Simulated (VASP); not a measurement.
# NbC (Fm-3m) in VASP: single point with PBE

Aim: the single point of NbC with PBE.

Everything below comes from runs of VASP 6.6.1. Logs are shortened: lines on timing, memory, paths and dates and some standing lists are left out, and cuts for length are marked.

**1. The cell of the first run**

Symmetry: Fm-3m, No. 225, cubic system. The conventional cell has a = 4.485 Å, b = 4.485 Å, c = 4.485 Å, α = 90.00°, β = 90.00°, γ = 90.00°. Nb (site symmetry m-3m) has 6 C at 2.24 Å within 3.0 Å. C (site symmetry m-3m) has 6 Nb at 2.24 Å within 3.0 Å.

**2. Single point, PBE**

The input, POSCAR:

```
NbC
1.0
    0.0000000000      2.2424419156      2.2424419156
    2.2424419156      0.0000000000      2.2424419156
    2.2424419156      2.2424419156      0.0000000000
Nb C
1 1
Direct
    0.0000000000      0.0000000000      0.0000000000
    0.5000000000      0.5000000000      0.5000000000
```

The input, INCAR.step1:

```
PREC = Accurate
ENCUT = 520
EDIFF = 1E-6
ISMEAR = 0
SIGMA = 0.1
LREAL = F
LASPH = T
NELM = 120
ALGO = Normal
ISIF = 2
LWAVE = F
LCHARG = T
LMAXMIX = 4
GGA = PE
NBANDS = 16
GGA_COMPAT = F
NEDOS = 2001
LORBIT = 11
```

The input, KPOINTS.step1:

```
Automatic mesh
0
Gamma
  16 16 16
```

The input, INCAR.step2:

```
PREC = Accurate
ENCUT = 520
EDIFF = 1E-6
ISMEAR = -5
SIGMA = 0.1
LREAL = F
LASPH = T
NELM = 120
ALGO = Normal
ISIF = 2
LWAVE = F
LCHARG = F
LMAXMIX = 4
GGA = PE
LORBIT = 10
NBANDS = 16
NEDOS = 1001
ICHARG = 11
GGA_COMPAT = F
```

The input, KPOINTS.step2:

```
Automatic mesh
0
Gamma
  24 24 24
```

Potentials or basis: VASP PAW PBE potentials, release 64 (Nb_sv, C).

Started as:

```console
$ cat potpaw_PBE.64/Nb_sv/POTCAR potpaw_PBE.64/C/POTCAR > POTCAR
$ cp INCAR.step1 INCAR
$ cp KPOINTS.step1 KPOINTS
$ mpirun -np 1 vasp_std > vasp.out
$ cp INCAR.step2 INCAR
$ cp KPOINTS.step2 KPOINTS
$ mpirun -np 1 vasp_std > vasp.out
```

OUTCAR:

```text
PREC = Accurate
   ENCUT = 520
   EDIFF = 1E-6
   ISMEAR = -5
   LREAL = F
   LASPH = T
   NELM = 120
   ISIF = 2
   GGA = PE
   LORBIT = 10
   ICHARG = 11

 ion  position               nearest neighbor table
   1  0.000  0.000  0.000-   2 2.24   2 2.24   2 2.24   2 2.24   2 2.24   2 2.24
   2  0.500  0.500  0.500-   1 2.24   1 2.24   1 2.24   1 2.24   1 2.24   1 2.24

  LATTYP: Found a face centered cubic cell.
 ALAT       =     4.4848838312

  Lattice vectors:

 A1 = (   0.0000000000,   2.2424419156,   2.2424419156)
 A2 = (   2.2424419156,   0.0000000000,   2.2424419156)
 A3 = (   2.2424419156,   2.2424419156,   0.0000000000)

Analysis of symmetry for initial positions (statically):
=====================================================================
 Subroutine PRICEL returns:
 Original cell was already a primitive cell.

 Routine SETGRP: Setting up the symmetry group for a
 face centered cubic supercell.

 Subroutine GETGRP returns: Found 48 space group operations
 (whereof 48 operations were pure point group operations)
 out of a pool of 48 trial point group operations.

The static configuration has the point symmetry O_h .

Analysis of symmetry for dynamics (positions and initial velocities):
=====================================================================
 Subroutine PRICEL returns:
 Original cell was already a primitive cell.

 Routine SETGRP: Setting up the symmetry group for a
 face centered cubic supercell.

 Subroutine GETGRP returns: Found 48 space group operations
 (whereof 48 operations were pure point group operations)
 out of a pool of 48 trial point group operations.

The dynamic configuration has the point symmetry O_h .

 Subroutine INISYM returns: Found 48 space group operations
 (whereof 48 operations are pure point group operations),
 and found     1 'primitive' translations

----------------------------------------------------------------------------------------

                                     Primitive cell

  volume of cell :      22.5524

  direct lattice vectors                    reciprocal lattice vectors
     0.000000000  2.242441916  2.242441916    -0.222971216  0.222971216  0.222971216
     2.242441916  0.000000000  2.242441916     0.222971216 -0.222971216  0.222971216
     2.242441916  2.242441916  0.000000000     0.222971216  0.222971216 -0.222971216

  length of vectors
     3.171291770  3.171291770  3.171291770     0.386197474  0.386197474  0.386197474

  position of ions in fractional coordinates (direct lattice)
     0.000000000  0.000000000  0.000000000
     0.500000000  0.500000000  0.500000000

  ion indices of the primitive-cell ions
   primitive index   ion index
                 1           1
                 2           2

----------------------------------------------------------------------------------------

 KPOINTS: Automatic mesh

Automatic generation of k-mesh.
 Grid dimensions read from file:
 generate k-points for:   24   24   24

 Generating k-lattice:

  Cartesian coordinates                     Fractional coordinates (reciprocal lattice)
    -0.009290467  0.009290467  0.009290467     0.041666667  0.000000000  0.000000000
     0.009290467 -0.009290467  0.009290467     0.000000000  0.041666667  0.000000000
     0.009290467  0.009290467 -0.009290467     0.000000000  0.000000000  0.041666667

  Length of vectors
     0.016091561  0.016091561  0.016091561

  Shift w.r.t. Gamma in fractional coordinates (k-lattice)
     0.000000000  0.000000000  0.000000000

 TETIRR: Found   1864 inequivalent tetrahedra from    82944

 Subroutine IBZKPT returns following result:
 ===========================================

 Found    413 irreducible k-points:

 Following reciprocal coordinates:
            Coordinates               Weight
  0.000000  0.000000  0.000000      1.000000
  0.041667  0.000000  0.000000      8.000000
  0.083333  0.000000  0.000000      8.000000
  0.125000  0.000000  0.000000      8.000000
  0.166667  0.000000  0.000000      8.000000
  0.208333  0.000000  0.000000      8.000000
[... 16 lines left out ...]
  0.416667  0.041667  0.000000     24.000000
  0.458333  0.041667  0.000000     24.000000
 [... further k-points ...]
   k-points           NKPTS =    413   k-points in BZ     NKDIM =    413   number of bands    NBANDS=     16
   number of dos      NEDOS =   1001   number of ions     NIONS =      2
   total plane-waves  NPLWV =  13824
   dimension x,y,z NGX =    24 NGY =   24 NGZ =   24
   dimension x,y,z NGXF=    48 NGYF=   48 NGZF=   48
   ions per type =               1   1
   NGX,Y,Z   is equivalent  to a cutoff of  12.58, 12.58, 12.58 a.u.
   NGXF,Y,Z  is equivalent  to a cutoff of  25.16, 25.16, 25.16 a.u.
 SYSTEM =  unknown system
   PREC   = accura    normal or accurate (medium, high low for compatibility)
   ISTART =      0    job   : 0-new  1-cont  2-samecut
   ICHARG =     11    charge: 1-file 2-atom 10-const
   ISPIN  =      1    spin polarized calculation?
   LNONCOLLINEAR =      F non collinear calculations
   LSORBIT =      F    spin-orbit coupling
   LASPH  =      T    aspherical Exc in radial PAW
   ENCUT  =  520.0 eV  38.22 Ry    6.18 a.u.   5.90  5.90  5.90*2*pi/ulx,y,z
   NELM   =    120;   NELMIN=  2; NELMDL=  0     # of ELM steps
   EDIFF  = 0.1E-05   stopping-criterion for ELM
   LREAL  =      F    real-space projection
   EDIFFG = 0.1E-04   stopping-criterion for IOM
   NSW    =      0    number of steps for IOM
   IBRION =     -1    ionic relax: 0-MD 1-quasi-New 2-CG
   NFREE  =      0    steps in history (QN), initial steepest desc. (CG)
   ISIF   =      2    stress and relaxation
   ISYM   =      2    0-nonsym 1-usesym 2-fastsym
   POTIM  = 0.5000    time-step for ionic-motion
   TEBEG  =    0.0;   TEEND  =   0.0 temperature during run
   PSTRESS=    0.0 pullay stress
   NELECT =      17.0000    total number of electrons
   NUPDOWN=      -1.0000    fix difference up-down
   EMIN   =  10.00;   EMAX   =-10.00  energy-range for DOS
   EFERMI =   0.00;   METHOD = LEGACY
   ISMEAR =    -5;   SIGMA  =   0.10  broadening in eV -4-tet -1-fermi 0-gaus
   EFERMI_NEDOS =   21; number of points for ismear=-14 and -15
   IALGO  =     38    algorithm
   IMIX   =      4    mixing-type and parameters
     AMIX     =   0.40;   BMIX     =  1.00
     AMIX_MAG =   1.60;   BMIX_MAG =  1.00
  volume/ion in A,a.u.               =      11.28        76.10
  Fermi-wavevector in a.u.,A,eV,Ry     =   1.489910  2.815521 30.202632  2.219831
  Thomas-Fermi vector in A             =   2.602758
   LORBIT       =     10    0 simple, 1 ext, 2 COOP (PROOUT), +10 PAW based schemes
   GGA     = PE    functional components
   LHFCALC =     F    Hartree Fock is set to
   AEXX    =    0.0000 exact exchange contribution
   IVDW    =     0    specifies the selected vdW correction
   LEPSILON=     F    determine dielectric tensor
   LRPA    =     F    only Hartree local field effects (RPA)
 non-spin polarized calculation
 Fermi weights with tetrahedron method with Bloechl corrections
  energy-cutoff  :      520.00
  volume of cell :       22.55
 maximum number of plane-waves:       620

 number of electron      16.9999998 magnetization

 Free energy of the ion-electron system (eV)
  ---------------------------------------------------
  ext. energy  EPLUGINS =         0.00000000
  ---------------------------------------------------
  free energy    TOTEN  =       -20.54530841 eV

  energy without entropy =      -20.54530841  energy(sigma->0) =      -20.54530841

 E-fermi :  12.4524     XC(G=0): -13.0329

 val. band max:       12.4530097148   @ k =  -0.4583   0.3750   0.1667
 cond. band min:      12.4365914941   @ k =   0.0417   0.0417   0.0000
 fundamental gap:     -0.0164182207
 Fermi energy:        12.4523718016

 k-point     1 :       0.0000    0.0000    0.0000
  band No.  band energies     occupation
      1     -43.3554      2.00000
      2     -19.0685      2.00000
      3     -19.0685      2.00000
      4     -19.0685      2.00000
      5      -0.9679      2.00000
      6      11.1361      2.00000
[... 8 lines left out ...]
     15      22.4210      0.00000
     16      34.4535      0.00000

 k-point     2 :       0.0417    0.0000    0.0000
  band No.  band energies     occupation
      1     -43.3537      2.00000
      2     -19.0832      2.00000
      3     -19.0699      2.00000
      4     -19.0699      2.00000
      5      -0.9242      2.00000
      6      10.9074      2.00000
[... 8 lines left out ...]
     15      22.5279      0.00000
     16      34.1132      0.00000

 k-point     3 :       0.0833    0.0000    0.0000
  band No.  band energies     occupation
      1     -43.3486      2.00000
      2     -19.1261      2.00000
      3     -19.0739      2.00000
      4     -19.0739      2.00000
      5      -0.7948      2.00000
      6      10.4058      2.00000
[... 8 lines left out ...]
     15      22.8359      0.00000
     16      33.1577      0.00000

 k-point     4 :       0.1250    0.0000    0.0000
  band No.  band energies     occupation
      1     -43.3406      2.00000
      2     -19.1937      2.00000
      3     -19.0803      2.00000
      4     -19.0803      2.00000
      5      -0.5851      2.00000
      6       9.7954      2.00000
[... 8 lines left out ...]
     15      23.3046      0.00000
     16      32.1315      0.00000
[... 324 lines left out ...]
 k-point    22 :       0.3750    0.0417    0.0000
  band No.  band energies     occupation
      1     -43.2710      2.00000
      2     -19.7379      2.00000
      3     -19.1450      2.00000
      4     -19.1347      2.00000
      5       1.6105      2.00000
      6       6.1341      2.00000
[... 8 lines left out ...]
     15      26.3207      0.00000
     16      26.4626      0.00000

 k-point    23 :       0.4167    0.0417    0.0000
  band No.  band energies     occupation
      1     -43.2620      2.00000
      2     -19.8052      2.00000
      3     -19.1499      2.00000
      4     -19.1441      2.00000
      5       2.0316      2.00000
      6       5.6263      2.00000
[... 8 lines left out ...]
     15      25.7404      0.00000
     16      25.9234      0.00000

 k-point    24 :       0.4583    0.0417    0.0000
  band No.  band energies     occupation
      1     -43.2558      2.00000
      2     -19.8507      2.00000
      3     -19.1521      2.00000
      4     -19.1516      2.00000
      5       2.3850      2.00000
      6       5.2193      2.00000
[... 8 lines left out ...]
     15      25.2348      0.00000
     16      25.2884      0.00000

 [... further k-points ...]

------------------------ aborting loop because EDIFF is reached ----------------------------------------

  FORCE on cell =-STRESS in cart. coord.  units (eV):
  Direction    XX          YY          ZZ          XY          YZ          ZX
  --------------------------------------------------------------------------------------
  -------------------------------------------------------------------------------------
  Total       -0.0215274     -0.0215274     -0.0215274     -0.0000000      0.0000000      0.0000000
  in kB       -1.5293528     -1.5293528     -1.5293528     -0.0000000      0.0000000      0.0000000
  external PRESSURE =      -1.5293528 kB  Pullay stress =       0.0000000 kB

 VOLUME and BASIS-vectors are now :
 -----------------------------------------------------------------------------
  energy-cutoff  :      520.00
  volume of cell :       22.55
      direct lattice vectors                 reciprocal lattice vectors
     0.000000000  2.242441916  2.242441916    -0.222971216  0.222971216  0.222971216
     2.242441916  0.000000000  2.242441916     0.222971216 -0.222971216  0.222971216
     2.242441916  2.242441916  0.000000000     0.222971216  0.222971216 -0.222971216

 POSITION                                       TOTAL-FORCE (eV/Angst)
 -----------------------------------------------------------------------------------
      0.00000      0.00000      0.00000        -0.000000      0.000000      0.000000
      2.24244      2.24244      2.24244         0.000000     -0.000000      0.000000
 -----------------------------------------------------------------------------------
    total drift:                                0.000000     -0.000000     -0.000000

  FREE ENERGIE OF THE ION-ELECTRON SYSTEM (eV)
  ---------------------------------------------------
  free  energy   TOTEN  =       -20.5453084137 eV

  energy  without entropy=      -20.5453084137  energy(sigma->0) =      -20.54530841

 total charge

# of ion       s       p       d       tot
------------------------------------------
    1        2.165   6.080   2.380  10.625
    2        0.879   1.528   0.000   2.407
--------------------------------------------------
tot          3.044   7.607   2.380  13.032
```

Run time: 88 s. Hardware: 1 thread of Intel Xeon Platinum 8375C at 2.90GHz (Ice Lake), shared host; peak memory 0.25 GiB.

Results:

* Valence electrons inside the program's atomic spheres: Nb 10.62; C 2.41

Caveat: an odd number of electrons without spin polarisation forces a metal; a magnetic or distorted state may lie lower.
